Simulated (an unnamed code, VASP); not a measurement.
**One calculation of Al3H, two programs**

File INCAR:

```
  ALGO = Normal
  EDIFF = 1E-6
  ENCUT = 520
  GGA = PE
  ISIF = 2
  ISMEAR = 0
  LASPH = T
  LCHARG = T
  LELF = T
  LREAL = F
  LVHAR = T
  LWAVE = F
  NBANDS = 13
  NELM = 100
  PREC = Accurate
  SIGMA = 0.1
```

KPOINTS

```
k-points
0
Gamma
  6 6 6
```

File POSCAR:

```
Al3H
1.0
    3.6699781770      0.0000000000      0.0000000000
    0.0000000000      3.6699781770      0.0000000000
    0.0000000000      0.0000000000      3.6322559236
Al H
3 1
Direct
    0.0000000000      0.5000000000      0.5000000000
    0.5000000000      0.0000000000      0.5000000000
    0.5000000000      0.5000000000      0.0000000000
    0.0000000000      0.0000000000      0.0000000000
```

Input for the unnamed code:

```yaml
crystal:
  lattice:
    - [3.669978177, 0.0, 0.0]
    - [0.0, 3.669978177, 0.0]
    - [0.0, 0.0, 3.6322559236]
  atoms:
    - { symbol: Al, position: [0.0, 0.5, 0.5] }
    - { symbol: Al, position: [0.5, 0.0, 0.5] }
    - { symbol: Al, position: [0.5, 0.5, 0.0] }
    - { symbol: H, position: [0.0, 0.0, 0.0] }
basis:
  ecutwfc: 420
kpoints:
  mp_grid: { grid: [6, 6, 6] }
hamiltonian:
  xc: pbe
scf:
  occupations: { method: gaussian, width: 0.1 }
  lower_state_search: "off"
output:
  forces: true
  stress: true
  eigenvalues: true
```

Alike in both runs: task single point; functional PBE; k mesh 6 × 6 × 6; occupations gaussian, width 0.1 eV; no spin polarisation.

|  | VASP | unnamed code |
| --- | --- | --- |
| version | VASP 6.6.1 | unnamed code |
| potentials or method | VASP PAW PBE potentials, release 64 (Al, H) | scalar-relativistic, plane waves, PAW |
| plane-wave cutoff (eV) | 520 | 420 |
| valence electrons in the cell | 10 | 10 |

The unnamed code gave:

- gap on the k mesh at the Fermi level (eV): none
- pressure (GPa): 19.9
- traceless stress, the component that is largest in VASP (GPa): -0.10

**Question.** Estimate VASP's values.

**Answer.** gap on the k mesh at the Fermi level (eV): none; pressure (GPa): 19.9; traceless stress, the component that is largest in VASP (GPa): -0.11.

A gap of «none» marks a metal or a gap that the smearing closes.

Time and hardware:

|  | unnamed code | VASP |
| --- | --- | --- |
| wall time | 1 s | not given |
| run on | 1 thread | 1 core |
| processor | AMD EPYC 7B13 (Zen 3) | Intel Xeon Platinum 8559C (Emerald Rapids) |
| launch command | `dft run input.yaml --threads 1 --pin off --max-ram 2560MiB --backend cpu --events-out ev --progress --plain --runs-dir out` | `mpirun -np 1 vasp_std > vasp.out` |

Each run was timed once on a host shared with other jobs, which can slow it. A time includes anything else that the run computed. The unnamed code was a development build. These times show the scale of the cost.
